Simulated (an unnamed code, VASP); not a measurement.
## Two plane-wave programs on Mg3BiSb

```
Mg Sb Bi
1.0
     4.61611    0.00000    0.00000
    -2.30806    3.99767    0.00000
     0.00000    0.00000    7.32205
Mg Sb Bi
3 1 1
Direct
  0.00000 0.00000 0.00499
  0.33333 0.66667 0.36437
  0.66667 0.33333 0.62709
  0.66667 0.33333 0.22806
  0.33333 0.66667 0.77549
```

Alike in both runs: task single point; functional r2SCAN; k mesh 6 × 6 × 4; occupations fermi-dirac, width 0.02 eV; no spin polarisation.

|  | VASP | unnamed code |
| --- | --- | --- |
| version | VASP 6.6.1 | unnamed code |
| potentials or method | VASP PAW PBE potentials, release 64 (Mg, Sb, Bi_d) | plane waves, PAW |
| plane-wave cutoff (eV) | 520 | 500 |
| valence electrons in the cell | 26 | 60 |

The unnamed code gave:

| Item | Value |
| --- | --- |
| pressure (GPa) | 0.0 |
| rms of the force components (eV/Å) | 0.001 |

Estimate VASP's values.

pressure (GPa): -0.1; rms of the force components (eV/Å): 0.007.

VASP's potentials were made for PBE, not for r2SCAN. Atom by atom the forces differ by 0.007 eV/Å (rms over components). VASP's potentials hold 26 valence electrons a cell and the unnamed code's 60, so a difference there can come from the potentials and not from the codes.

Spin-orbit coupling is off throughout.

How long it took:

- unnamed code: 14 s of wall time on 2 threads of an Arm Neoverse V1, started by `dft run input.yaml --threads 2 --pin off --max-ram 3686MiB --backend cpu --events-out ev --progress --plain --runs-dir out`.

Each run was timed once on a shared host, so it is rough. A time includes anything else that the run computed. The unnamed code was a development build.
